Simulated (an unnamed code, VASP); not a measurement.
# Two plane-wave programs on Al4P4CO

```xyz
10
Lattice="7.8537 0.0000 0.0000 -3.9269 6.8015 0.0000 0.0000 0.0000 18.0018" Properties=species:S:1:pos:R:3 pbc="T T T"
Al    0.0000    2.2672    4.0000
Al   -1.9634    5.6679    4.0000
Al    3.9269    2.2672    4.0000
Al    1.9634    5.6679    4.0000
P     1.9634    1.1336    4.0018
P     0.0000    4.5343    4.0018
P     5.8903    1.1336    4.0018
P     3.9269    4.5343    4.0018
C     3.9269    0.0000    3.1800
O     3.9269    0.0000    4.3400
```

Alike in both runs: task single point; functional PBE; dispersion D3(BJ); k mesh 6 × 6 × 1; occupations gaussian, width 0.05 eV; no spin polarisation.

|  | VASP | unnamed code |
| --- | --- | --- |
| version | VASP 6.6.1 | unnamed code |
| potentials or method | VASP PAW PBE potentials, release 64 (Al, P, C, O), cutoff 520 eV | scalar-relativistic, plane waves, PAW |
| valence electrons in the cell | 42 | 42 |

|  | VASP | unnamed code | unnamed code less VASP |
| --- | --- | --- | --- |
| gap on the k mesh at the Fermi level (eV) | 1.34 | 1.34 | +0.004 |
| least direct gap on the mesh (eV) | 1.39 | 1.40 | +0.005 |
| rms of the force components (eV/Å) | 2.188 | 1.995 | -0.1936 |

Atom by atom the forces differ by 0.216 eV/Å (rms over components).

Noted on VASP's run: the standard files for N, O and F lose accuracy on very short bonds.

Time and hardware:

|  | VASP | unnamed code |
| --- | --- | --- |
| wall time | not given | 26 s |
| run on | 1 core | 1 thread |
| processor | Intel Xeon 6975P-C (Granite Rapids) | Arm Neoverse V1 |
| launch command | `mpirun -np 1 vasp_std > vasp.out` | `dft run input.yaml --threads 1 --pin off --max-ram 3072MiB --backend cpu --events-out ev --progress --plain --runs-dir out` |

Each run was timed once on a host shared with other jobs, which can slow it. A run may also have computed things that aren't shown. The unnamed code was a development build.
